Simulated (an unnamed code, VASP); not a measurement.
# AgCl: VASP beside the unnamed code

The input POSCAR:

```
AgCl
1.0
    0.0284251341      2.7731838126      2.7731838126
    2.7731838126      0.0284251341      2.7731838126
    2.8016089467      2.8016089467      0.0000000000
Ag Cl
1 1
Direct
    0.0000000000      0.0000000000      0.0000000000
    0.5000000000      0.5000000000      0.5000000000
```

The input INCAR.step1:

```
PREC     = Accurate       # precision mode
ENCUT    = 520            # plane-wave cutoff, eV
EDIFF    = 1E-5           # SCF threshold, eV
ISMEAR   = 0              # smearing method
SIGMA    = 0.01           # smearing width, eV
LREAL    = F              # projectors in reciprocal space
LASPH    = T              # aspherical terms in the spheres
NELM     = 60             # most SCF steps
ALGO     = Normal         # electronic algorithm
ISIF     = 2              # what is computed and relaxed
LWAVE    = T              # write WAVECAR
LCHARG   = F              # write CHGCAR
GGA      = PE             # functional
NBANDS   = 16             # bands
KPAR     = 2
```

INCAR.step2

```
PREC     = Accurate       # precision mode
ENCUT    = 520            # plane-wave cutoff, eV
EDIFF    = 1E-6           # SCF threshold, eV
ISMEAR   = 0              # smearing method
SIGMA    = 0.01           # smearing width, eV
LREAL    = F              # projectors in reciprocal space
LASPH    = T              # aspherical terms in the spheres
NELM     = 60             # most SCF steps
ALGO     = Normal         # electronic algorithm
ISIF     = 2              # what is computed and relaxed
LWAVE    = F              # write WAVECAR
LCHARG   = F              # write CHGCAR
GGA      = PE             # functional
LHFCALC  = T              # exact exchange
HFSCREEN = 0.2079         # screening, 1/A
PRECFOCK = Normal       
ISTART   = 1            
NBANDS   = 16             # bands
KPAR     = 2
```

The input KPOINTS:

```
Automatic mesh
0
Gamma
  6 6 6
```

Input for the unnamed code:

```yaml
crystal:
  lattice:
    - [0.0284251341, 2.7731838126, 2.7731838126]
    - [2.7731838126, 0.0284251341, 2.7731838126]
    - [2.8016089467, 2.8016089467, 0.0]
  atoms:
    - { symbol: Ag, position: [0.0, 0.0, 0.0] }
    - { symbol: Cl, position: [0.5, 0.5, 0.5] }
kpoints:
  mp_grid: { grid: [6, 6, 6] }
  band_path:
    path:
      - [0.0, 0.0, 0.0]
      - [0.5, 0.0, 0.5]
      - [0.625, 0.25, 0.625]
      - [0.375, 0.375, 0.75]
      - [0.5, 0.5, 0.5]
      - [0.5, 0.25, 0.75]
      - [0.0375, 0.0375, 0.075]
    npoints: 1
hamiltonian:
  xc: hse06
scf:
  occupations: { method: fixed }
  n_extra_bands: 4
output:
  forces: true
  stress: true
  eigenvalues: true
```

Change from the starting cell: shear_xy strain +2.0%.

Alike in both runs: task single point; functional HSE06; k mesh 6 × 6 × 6; no spin polarisation.

```csv
,VASP,unnamed code
version,VASP 6.6.1,unnamed code
potentials or method,"VASP PAW PBE potentials, release 64 (Ag, Cl)","plane waves, PAW"
plane-wave cutoff (eV),520,420
occupations,"gaussian, width 0.01 eV",fixed
valence electrons in the cell,18,26
```

```tsv
	VASP	unnamed code	unnamed code less VASP
gap on the k mesh at the Fermi level (eV)	2.37	2.39	+0.020
pressure (GPa)	1.2	1.4	+0.20
traceless stress, the component that is largest in VASP (GPa)	-0.14	-0.14	+0.001
```

VASP's potentials hold 18 valence electrons a cell and the unnamed code's 26, so a difference there can come from the potentials and not from the codes. The unnamed code's warnings: stress exchange threshold loose, stress scf threshold loose.
